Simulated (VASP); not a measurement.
# ZnSnP2 (I-42d) in VASP: a series of runs, part 2 of 2

VASP 6.6.1.

## 5. Single point, r2SCAN (21.92 Å³/atom)

This run uses another cell than the first one, of 21.92 Å³/atom.

Contents of POSCAR:

```
ZnSnP2
1.0
   -2.7966696052      2.7966696052      5.6063576358
    2.7966696052     -2.7966696052      5.6063576358
    2.7966696052      2.7966696052     -5.6063576358
Zn Sn P
2 2 4
Direct
    0.7500000000      0.2500000000      0.5000000000
    0.0000000000      0.0000000000      0.0000000000
    0.2500000000      0.7500000000      0.5000000000
    0.5000000000      0.5000000000      0.0000000000
    0.3750000000      0.3532624373      0.4782624373
    0.6467375627      0.1250000000      0.0217375627
    0.1032624373      0.6250000000      0.9782624373
    0.8750000000      0.8967375627      0.5217375627
```

Contents of INCAR.step1:

```
SYSTEM = ZnSnP2
PREC     = Accurate       ! precision mode
ENCUT    = 550            ! plane-wave cutoff, eV
ISMEAR   = 0              ! smearing method
SIGMA    = 0.01           ! smearing width, eV
LREAL    = .False.        ! projectors in reciprocal space
LASPH    = .True.         ! aspherical terms in the spheres
NELM     = 120            ! most SCF steps
NBANDS   = 46             ! bands
GGA      = PE             ! functional
ALGO     = Normal         ! electronic algorithm
EDIFF    = 1E-5           ! SCF threshold, eV
LWAVE    = .True.         ! write WAVECAR
LCHARG   = .False.        ! write CHGCAR
GGA_COMPAT= .False.
```

Contents of INCAR.step2:

```
SYSTEM = ZnSnP2
PREC     = Accurate       ! precision mode
ENCUT    = 550            ! plane-wave cutoff, eV
EDIFF    = 1E-6           ! SCF threshold, eV
ISMEAR   = 0              ! smearing method
SIGMA    = 0.01           ! smearing width, eV
LREAL    = .False.        ! projectors in reciprocal space
LASPH    = .True.         ! aspherical terms in the spheres
NELM     = 120            ! most SCF steps
ALGO     = Normal         ! electronic algorithm
ISIF     = 2              ! what is computed and relaxed
LWAVE    = .False.        ! write WAVECAR
LCHARG   = .False.        ! write CHGCAR
METAGGA  = R2SCAN         ! meta-GGA
LMIXTAU  = .True.       
NBANDS   = 46             ! bands
ISTART   = 1            
GGA_COMPAT= .False.
```

Contents of KPOINTS:

```
regular mesh
0
Gamma
  6 6 6
  0 0 0
```

Started as:

```sh
$ cat potpaw_PBE.64/Zn/POTCAR potpaw_PBE.64/Sn_d/POTCAR potpaw_PBE.64/P/POTCAR > POTCAR
$ cp INCAR.step1 INCAR
$ mpirun -np 1 vasp_std > vasp.out
$ cp INCAR.step2 INCAR
$ mpirun -np 1 vasp_std > vasp.out
```

Wall time 34 min (1 thread of Oxide Virtual Turin-like, shared host); peak memory 0.53 GiB.

Results (log left out):

| Property | Result |
| --- | --- |
| Free energy | -105.3455 eV |
| Pressure | 2.4 GPa |
| Largest force | 0.059 eV/Å |
| Band gap on the k mesh | 1.43 eV |

Forces in eV/Å, atoms in the order of the input:
```
Zn   0.000  0.000  0.000
Zn   0.000  0.000  0.000
Sn   0.000  0.000  0.000
Sn   0.000  0.000  0.000
P   -0.059  0.000  0.000
P    0.000  0.059  0.000
P    0.000 -0.059  0.000
P    0.059  0.000  0.000
```

Levels at points of the mesh, in eV from the valence-band top:
| k point | band 33 | band 34 | band 35 | band 36 | band 37 | band 38 | band 39 | band 40 |
| --- | --- | --- | --- | --- | --- | --- | --- | --- |
| (0.00, 0.00, 0.00) | -2.71 | -0.01 | 0.00 | 0.00 | 1.43 | 1.59 | 1.89 | 3.65 |
| (0.50, 0.00, 0.00) | -2.41 | -2.03 | -1.58 | -1.05 | 2.91 | 3.00 | 3.08 | 4.03 |
| (0.50, 0.50, 0.00) | -1.17 | -1.17 | -0.87 | -0.87 | 1.54 | 1.54 | 3.25 | 3.25 |
| (0.50, 0.50, 0.50) | -1.81 | -1.81 | -1.50 | -1.50 | 1.58 | 1.58 | 1.64 | 1.64 |

Caveat: the PAW data sets were made with another functional, which shifts forces and pressure a little; spin-orbit coupling is left out, which moves the levels of the heavy elements. A k mesh can miss the band edges.

## 6. Single point, r2SCAN

This run uses another cell than the first one, of 22.60 Å³/atom.

POSCAR, as its differences from that of step 5:

```diff
@@ -2,5 +2,5 @@
 1.0
-   -2.7966696052      2.7966696052      5.6063576358
-    2.7966696052     -2.7966696052      5.6063576358
-    2.7966696052      2.7966696052     -5.6063576358
+   -2.8252090213      2.8252090213      5.6635693182
+    2.8252090213     -2.8252090213      5.6635693182
+    2.8252090213      2.8252090213     -5.6635693182
 Zn Sn P
```

Contents of INCAR.step1:

```
SYSTEM = ZnSnP2
PREC = Accurate ; ENCUT = 550
ISMEAR = 0 ; SIGMA = 0.01
LREAL = .FALSE. ; LASPH = .TRUE.
NELM = 120 ; NBANDS = 46
GGA = PE ; ALGO = Normal
EDIFF = 1E-5 ; LWAVE = .TRUE.
LCHARG = .FALSE. ; GGA_COMPAT = .FALSE.
```

Contents of INCAR.step2:

```
SYSTEM = ZnSnP2
PREC = Accurate ; ENCUT = 550
EDIFF = 1E-6 ; ISMEAR = 0
SIGMA = 0.01 ; LREAL = .FALSE.
LASPH = .TRUE. ; NELM = 120
ALGO = Normal ; ISIF = 2
LWAVE = .FALSE. ; LCHARG = .FALSE.
METAGGA = R2SCAN ; LMIXTAU = .TRUE.
NBANDS = 46 ; ISTART = 1
GGA_COMPAT = .FALSE.
```

Contents of KPOINTS:

```
regular mesh
0
G
  6 6 6
  0 0 0
```

Potentials or basis: VASP PAW PBE potentials, release 64 (Zn, Sn_d, P).

Started as:

```sh
$ cat potpaw_PBE.64/Zn/POTCAR potpaw_PBE.64/Sn_d/POTCAR potpaw_PBE.64/P/POTCAR > POTCAR
$ cp INCAR.step1 INCAR
$ mpirun -np 1 vasp_std > vasp.out
$ cp INCAR.step2 INCAR
$ mpirun -np 1 vasp_std > vasp.out
```

It took 61 min on 1 thread of Oxide Virtual Turin-like, shared host; peak memory 0.55 GiB.

The run converged. Its results:

```yaml
Free_energy: -105.3830 eV
Pressure: -0.1 GPa
Largest_force: 0.018 eV/Å
Band_gap_on_the_k_mesh: 1.25 eV
```

Forces on the atoms (eV/Å):
```
Zn   0.000  0.000  0.000
Zn   0.000  0.000  0.000
Sn   0.000  0.000  0.000
Sn   0.000  0.000  0.000
P    0.018  0.000  0.000
P    0.000 -0.018  0.000
P    0.000  0.018  0.000
P   -0.018  0.000  0.000
```

Levels at points of the mesh, in eV from the valence-band top:
```csv
k point,band 32,band 33,band 34,band 35,band 36,band 37,band 38,band 39,band 40,band 41
"(0.00, 0.00, 0.00)",-2.59,-2.59,-0.01,0.00,0.00,1.25,1.65,1.90,3.64,3.64
"(0.50, 0.00, 0.00)",-2.48,-2.32,-1.94,-1.51,-1.00,2.80,2.94,3.07,4.04,4.15
"(0.50, 0.50, 0.00)",-1.61,-1.12,-1.12,-0.83,-0.83,1.45,1.45,3.22,3.22,4.57
"(0.50, 0.50, 0.50)",-2.68,-1.75,-1.75,-1.42,-1.42,1.64,1.64,1.64,1.64,2.57
```

Caveat: the PAW data sets were made with another functional, which shifts forces and pressure a little; spin-orbit coupling is left out, which moves the levels of the heavy elements.

## 7. The runs side by side

```csv
cell,gap on the mesh (eV),pressure (GPa),largest force (eV/Å)
"a = 7.000 Å, angles 131.9, 131.9, 70.4°, 8 atoms",1.08,-2.2,0.08
"a = 7.067 Å, angles 131.9, 131.9, 70.4°, 8 atoms",0.92,-4.0,0.14
"a = 6.790 Å, angles 131.9, 131.9, 70.4°, 8 atoms",1.51,5.3,0.15
"a = 6.861 Å, angles 131.9, 131.9, 70.4°, 8 atoms",1.43,2.4,0.06
"a = 6.931 Å, angles 131.9, 131.9, 70.4°, 8 atoms",1.25,-0.1,0.02
```

Alike in all rows: task single point; level r2SCAN; potentials or basis VASP PAW PBE potentials, release 64 (Zn, Sn_d, P); no spin polarisation; k mesh 6 × 6 × 6; cutoff (eV) 550; smearing gaussian 0.01 eV.

Caveats: the PAW data sets were made with another functional, which shifts forces and pressure a little; spin-orbit coupling is left out, which moves the levels of the heavy elements; the cell stands under tension (at least some runs); the cell stands under pressure (at least some runs).

Absolute energies hang on the potentials; compare differences alone.
